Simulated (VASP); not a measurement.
# TaN (Cmc2_1) in VASP: further runs, part 2 of 2

VASP 6.6.1. Earlier steps stand in the parts before.

## 4. Single point, PBE

INCAR reads:

```
SYSTEM = TaN
ALGO = Fast ; EDIFF = 1E-7
ENCUT = 520 ; GGA = PE
ISIF = 2 ; ISMEAR = 0
LASPH = .TRUE. ; LCHARG = .FALSE.
LREAL = .FALSE. ; LWAVE = .FALSE.
NBANDS = 24 ; NELM = 80
PREC = Accurate ; SIGMA = 0.15
```

KPOINTS reads:

```
k-points
0
G
  15 15 8
  0 0 0
```

POSCAR reads:

```
TaN
1.0
    3.2701449688      0.0000000000      0.0000000000
   -1.6350724844      2.4225786965      0.0000000000
    0.0000000000      0.0000000000      6.5603309571
Ta N
2 2
Direct
    0.3333333333      0.6666666667      0.0304880884
    0.6666666667      0.3333333333      0.5304880884
    0.3333333333      0.6666666667      0.3545119116
    0.6666666667      0.3333333333      0.8545119116
```

Potentials or basis: VASP PAW PBE potentials, release 64 (Ta_pv, N).

Command:

```sh
$ cat potpaw_PBE.64/Ta_pv/POTCAR potpaw_PBE.64/N/POTCAR > POTCAR
$ mpirun -np 1 vasp_std > vasp.out
```

OUTCAR:

```text
SYSTEM = TaN
   EDIFF = 1E-7
   ENCUT = 520
   GGA = PE
   ISIF = 2
   ISMEAR = 0
   LASPH = .TRUE.
   LREAL = .FALSE.
   NELM = 80
   PREC = Accurate

 ion  position               nearest neighbor table
   1  0.333  0.667  0.030-   4 1.99   3 2.13   4 2.16   4 2.16
   2  0.667  0.333  0.530-   3 1.99   4 2.13   3 2.16   3 2.16
   3  0.333  0.667  0.355-   2 1.99   1 2.13   2 2.16   2 2.16
   4  0.667  0.333  0.855-   1 1.99   2 2.13   1 2.16   1 2.16

  Warning from LATTYP: Monoclinic adjustment (A1->A3, A2->A1, A3->A2)!
  LATTYP: Found a base centered orthorhombic cell.
 ALAT       =     3.2701449688
 B/A-ratio  =     1.4816338233
 C/A-ratio  =     2.0061284804

  Lattice vectors:

 A1 = (   1.6350724844,  -2.4225786965,   0.0000000000)
 A2 = (   1.6350724844,   2.4225786965,   0.0000000000)
 A3 = (   0.0000000000,   0.0000000000,   6.5603309571)

Analysis of symmetry for initial positions (statically):
=====================================================================
 Subroutine PRICEL returns:
 Original cell was already a primitive cell.
[... 174 lines left out ...]

  energy without entropy =      -42.28832013  energy(sigma->0) =      -42.29646183

 E-fermi :   6.1332     XC(G=0): -12.1568

 val. band max:        6.1321467310   @ k =   0.0667   0.0667   0.5000
 cond. band min:       6.1336726676   @ k =   0.0000   0.0000   0.0000
 fundamental gap:      0.0015259366
 Fermi energy:         6.1332040859

 k-point     1 :       0.0000    0.0000    0.0000
  band No.  band energies     occupation
      1     -29.0466      2.00000
      2     -28.8309      2.00000
      3     -28.5193      2.00000
      4     -28.5075      2.00000
      5     -28.3821      2.00000
      6     -28.3684      2.00000
[... 637 lines left out ...]
     23      11.9165      0.00000
     24      12.4550      0.00000

 [... further k-points ...]

------------------------ aborting loop because EDIFF is reached ----------------------------------------

  FORCE on cell =-STRESS in cart. coord.  units (eV):
  Direction    XX          YY          ZZ          XY          YZ          ZX
  --------------------------------------------------------------------------------------
  -------------------------------------------------------------------------------------
  Total       -1.5066167     12.2133752     -8.2018406      0.0000000      0.0000000      0.0000000
  in kB      -46.4453999    376.5092358   -252.8431893      0.0000000      0.0000000      0.0000000
  external PRESSURE =      25.7402155 kB  Pullay stress =       0.0000000 kB

 VOLUME and BASIS-vectors are now :
 -----------------------------------------------------------------------------
  energy-cutoff  :      520.00
  volume of cell :       51.97
      direct lattice vectors                 reciprocal lattice vectors
     3.270144969  0.000000000  0.000000000     0.305796841  0.206391644  0.000000000
    -1.635072484  2.422578697  0.000000000     0.000000000  0.412783288  0.000000000
     0.000000000  0.000000000  6.560330957     0.000000000  0.000000000  0.152431334

 POSITION                                       TOTAL-FORCE (eV/Angst)
 -----------------------------------------------------------------------------------
     -0.00000      1.61505      0.20001        -0.000000     -1.057335      1.673270
      1.63507      0.80753      3.48018         0.000000      1.057335      1.673270
     -0.00000      1.61505      2.32572         0.000000     -1.067250     -1.673270
      1.63507      0.80753      5.60588        -0.000000      1.067250     -1.673270
 -----------------------------------------------------------------------------------
    total drift:                               -0.000000      0.000000      0.000162

  FREE ENERGIE OF THE ION-ELECTRON SYSTEM (eV)
  ---------------------------------------------------
  free  energy   TOTEN  =       -42.3046035270 eV

  energy  without entropy=      -42.2883201319  energy(sigma->0) =      -42.29646183
```

OSZICAR:

```text
N       E                     dE             d eps       ncg     rms          rms(c)
DAV:   1     0.269148687626E+03    0.26915E+03   -0.17488E+04 15360   0.137E+03
DAV:   2    -0.352241060429E+02   -0.30437E+03   -0.28952E+03 18616   0.398E+02
DAV:   3    -0.488241159235E+02   -0.13600E+02   -0.13400E+02 19624   0.823E+01
DAV:   4    -0.489933834876E+02   -0.16927E+00   -0.16900E+00 17544   0.978E+00
DAV:   5    -0.489960193339E+02   -0.26358E-02   -0.26351E-02 20080   0.103E+00    0.323E+01
RMM:   6    -0.425972708185E+02    0.63987E+01   -0.22993E+01 19637   0.229E+01    0.139E+01
RMM:   7    -0.423146060869E+02    0.28266E+00   -0.22041E+00 18162   0.100E+01    0.836E+00
RMM:   8    -0.422984208429E+02    0.16185E-01   -0.56491E-01 20098   0.393E+00    0.774E-01
RMM:   9    -0.423046726316E+02   -0.62518E-02   -0.13525E-01 21621   0.171E+00    0.447E-01
RMM:  10    -0.423042880700E+02    0.38456E-03   -0.16279E-02 20876   0.759E-01    0.143E-01
RMM:  11    -0.423045588246E+02   -0.27075E-03   -0.39954E-03 21538   0.326E-01    0.829E-02
RMM:  12    -0.423045944546E+02   -0.35630E-04   -0.63096E-04 21617   0.129E-01    0.200E-02
RMM:  13    -0.423046021755E+02   -0.77209E-05   -0.13972E-04 21588   0.609E-02    0.104E-02
RMM:  14    -0.423046030110E+02   -0.83543E-06   -0.19966E-05 21657   0.260E-02    0.443E-03
RMM:  15    -0.423046035494E+02   -0.53843E-06   -0.36710E-06 21040   0.120E-02    0.344E-03
RMM:  16    -0.423046034622E+02    0.87211E-07   -0.10239E-06 20218   0.653E-03    0.128E-03
RMM:  17    -0.423046035949E+02   -0.13269E-06   -0.20259E-07 13845   0.320E-03    0.118E-03
RMM:  18    -0.423046035270E+02    0.67911E-07   -0.70147E-08 12585   0.155E-03
   1 F= -.42304604E+02 E0= -.42296462E+02  d E =-.162834E-01
```

stdout:

```text
POSCAR found type information on POSCAR TaN
 POSCAR found :  2 types and       4 ions
 scaLAPACK will be used
 LDA part: xc-table for (Slater+PW92), standard interpolation
 POSCAR, INCAR and KPOINTS ok, starting setup
 FFT: planning ... GRIDC
 FFT: planning ... GRID_SOFT
 FFT: planning ... GRID
 WAVECAR not read
 entering main loop
```

Run time: 6.9 min. Hardware: 1 thread of Oxide Virtual Turin-like, shared host; peak memory 0.4 GiB.

Results:

```
Free energy            : -42.3046 eV
Pressure               : 2.6 GPa
Largest force          : 1.985 eV/Å
Band gap on the k mesh : zero (bands 16 and 17 overlap by 0.45 eV)
```

Forces on the atoms (eV/Å):
```
Ta   0.000 -1.057  1.673
Ta   0.000  1.057  1.673
N    0.000 -1.067 -1.673
N    0.000  1.067 -1.673
```

Caveat: the cell differs from its parent crystal (strain +e along x and -e along y +0.0750, strain +e along z and -e/2 along x and y +0.0750); the stress differs along the axes, from -25 to 38 GPa; spin-orbit coupling is left out, which moves the levels of the heavy elements; forces of over 1 eV/Å act on the atoms, so gaps and moduli don't describe the material at rest.

## 5. Summary

| cell | gap on the mesh (eV) | pressure (GPa) | largest force (eV/Å) |
| --- | --- | --- | --- |
| a = 3.507, b = 3.159, c = 5.645 Å, angles 90.0, 90.0, 123.7°, 4 atoms | none | 16.8 | 3.58 |
| a = 3.034, b = 3.395, c = 5.645 Å, angles 90.0, 90.0, 116.5°, 4 atoms | none | 16.7 | 3.45 |
| a = 3.270, b = 2.923, c = 6.560 Å, angles 90.0, 90.0, 124.0°, 4 atoms | none | 2.6 | 1.98 |

Alike in all rows: task single point; level PBE; potentials or basis VASP PAW PBE potentials, release 64 (Ta_pv, N); no spin polarisation; k mesh 15 × 15 × 8; cutoff (eV) 520; smearing gaussian 0.15 eV.

Caveats: spin-orbit coupling is left out, which moves the levels of the heavy elements; forces of over 1 eV/Å act on the atoms, so gaps and moduli don't describe the material at rest; the stress differs along the axes, from -17 to 52 GPa (at least some runs); the stress differs along the axes, from -15 to 51 GPa (at least some runs); the stress differs along the axes, from -25 to 38 GPa (at least some runs).

Absolute energies hang on the potentials; compare differences alone.
